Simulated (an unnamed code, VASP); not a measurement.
# One calculation of InGaP2, two programs

```xyz
4
Lattice="4.0032 0.0000 0.0000 0.0000 4.0032 0.0000 0.0000 0.0000 5.7015" Properties=species:S:1:pos:R:3 pbc="T T T"
Ga    0.0000    0.0000    0.0000
P     0.0000    2.0016    1.3067
P     2.0016    0.0000    4.3947
In    2.0016    2.0016    2.8507
```

Alike in both runs: task single point; functional PBE; k mesh 6 × 6 × 4; no spin polarisation.

```csv
,VASP,unnamed code
version,VASP 6.6.1,unnamed code
potentials or method,"VASP PAW PBE potentials, release 64 (Ga_d, P, In_d)","plane waves, PAW"
plane-wave cutoff (eV),500,420
occupations,"gaussian, width 0.01 eV",fixed
valence electrons in the cell,36,36
```

The unnamed code gave:

| Property | Result |
| --- | --- |
| gap on the k mesh at the Fermi level (eV) | 0.94 |
| pressure (GPa) | 2.2 |
| rms of the force components (eV/Å) | 0.014 |

Question: Estimate VASP's values.

Answer: gap on the k mesh at the Fermi level (eV): 0.94; pressure (GPa): 2.2; rms of the force components (eV/Å): 0.012.

Cost of the runs:

|  | VASP | unnamed code |
| --- | --- | --- |
| wall time | not given | 4 s |
| run on | 1 core | 2 threads |
| processor | Intel Xeon 6975P-C (Granite Rapids) | Arm Neoverse V1 |
| launch command | `mpirun -np 1 vasp_std > vasp.out` | `dft run input.yaml --threads 2 --pin off --max-ram 2764MiB --backend cpu --events-out ev --progress --plain --runs-dir out` |

Each time is that of a single run on a host shared with other jobs, which can slow it. A time includes anything else that the run computed. The unnamed code was a development build.
